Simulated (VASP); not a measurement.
A run of VASP 6.6.1 is set up as follows.

INCAR

```
  PREC = Accurate
  ENCUT = 600
  EDIFF = 1E-8
  ISMEAR = -1
  SIGMA = 0.05
  LREAL = False
  LASPH = True
  NELM = 120
  ALGO = Normal
  ISIF = 3
  LWAVE = False
  LCHARG = True
  GGA = PS
  IBRION = 6
  NFREE = 2
  POTIM = 0.015
  NSW = 1
  GGA_COMPAT = False
```

The input KPOINTS:

```
Automatic mesh
0
Gamma
  14 14 14
```

Contents of POSCAR:

```
LuPd
1.0
    3.3509034806      0.0000000000      0.0000000000
    0.0000000000      3.3509034806      0.0000000000
    0.0000000000      0.0000000000      3.3509034806
Lu Pd
1 1
Direct
    0.0000000000      0.0000000000      0.0000000000
    0.5000000000      0.5000000000      0.5000000000
```

Potentials or basis: VASP PAW PBE potentials, release 64 (Lu, Pd).

Launch:

```sh
$ cat potpaw_PBE.64/Lu/POTCAR potpaw_PBE.64/Pd/POTCAR > POTCAR
$ mpirun -np 1 vasp_std > vasp.out
```

Q: What does it give for the elastic constants C11, C12, C44?

A: 200, 98, 54 GPa.

Q: What does it give for the Voigt bulk modulus?

A: 132 GPa.

Q: Predict the highest phonon frequency at Γ.

A: 127 cm⁻¹.

Phonon frequencies in cm⁻¹ (negative: imaginary):
```
              q point        frequencies
(0.000, 0.000, 0.000)  0 0 0 127 127 127
```

Pressure term: the cell is under a pressure of 4.4 GPa, the mean of the first three numbers on OUTCAR's first "in kB" line. With IBRION = 6, VASP's tables follow a convention in which the nine constants of the upper-left block (C11, C12, …, C33) lack the cell's pressure, while stability, moduli and sound speeds follow from the slopes of stress against strain, which include it. So 4.4 GPa was added to those nine, and the others, such as C44, are unchanged. That makes C11 200 GPa in place of 196, and the Voigt bulk modulus 132 GPa in place of 128.

Caveat: the cell is under stress, which shifts elastic constants; the PAW data sets were made with another functional, which shifts forces and pressure a little.

The PBEsol elastic-constant run behind this (2 atoms in its input) took 1.8 h of wall time on one MPI rank of virtual AMD Turin. The host was shared, so the time is rough.
